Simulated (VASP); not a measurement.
A run of VASP 6.6.1 is set up as follows.

Contents of INCAR:

```
PREC = Accurate ; ENCUT = 520
EDIFF = 1E-6 ; ISMEAR = -1
SIGMA = 0.06122561905347299 ; LREAL = F
LASPH = T ; NELM = 100
ALGO = Normal ; ISIF = 2
LWAVE = F ; LCHARG = F
GGA = PE ; NBANDS = 23
```

File KPOINTS:

```
regular mesh
0
Gamma
  9 9 9
```

Contents of POSCAR:

```
CeO3
1.0
    4.4236909275      0.0000000000      0.0000000000
    0.0000000000      4.4236909275      0.0000000000
    0.0000000000      0.0000000000      4.4236909275
Ce O
1 3
Direct
    0.0000000000      0.0000000000      0.0000000000
    0.5000000000      0.0000000000      0.0000000000
    0.0000000000      0.5000000000      0.0000000000
    0.0000000000      0.0000000000      0.5000000000
```

Potentials or basis: VASP PAW PBE potentials, release 64 (Ce, O).

Launch:

```bash
$ cat potpaw_PBE.64/Ce/POTCAR potpaw_PBE.64/O/POTCAR > POTCAR
$ mpirun -np 1 vasp_std > vasp.out
```

Q: What does it give for the pressure?

A: -2.6 GPa.

Q: Estimate the band gap on the k mesh.

A: Zero (band 15 reaches -1.05 eV, above the bottom of band 16 at -1.53 eV).

Caveat: spin-orbit coupling is left out, which moves the levels of the heavy elements; the run has no spin polarisation; without U or exact exchange the f levels are misplaced, which can close gaps and shift moments and volumes. Spin polarisation is off, so any magnetic state and its effect on volume and gap are missing.

Run time: the PBE single point behind this (4 atoms in its input) took 80 s (wall time) on one MPI rank of Intel Xeon Platinum 8488C (Sapphire Rapids). The host was shared, so the time is rough.
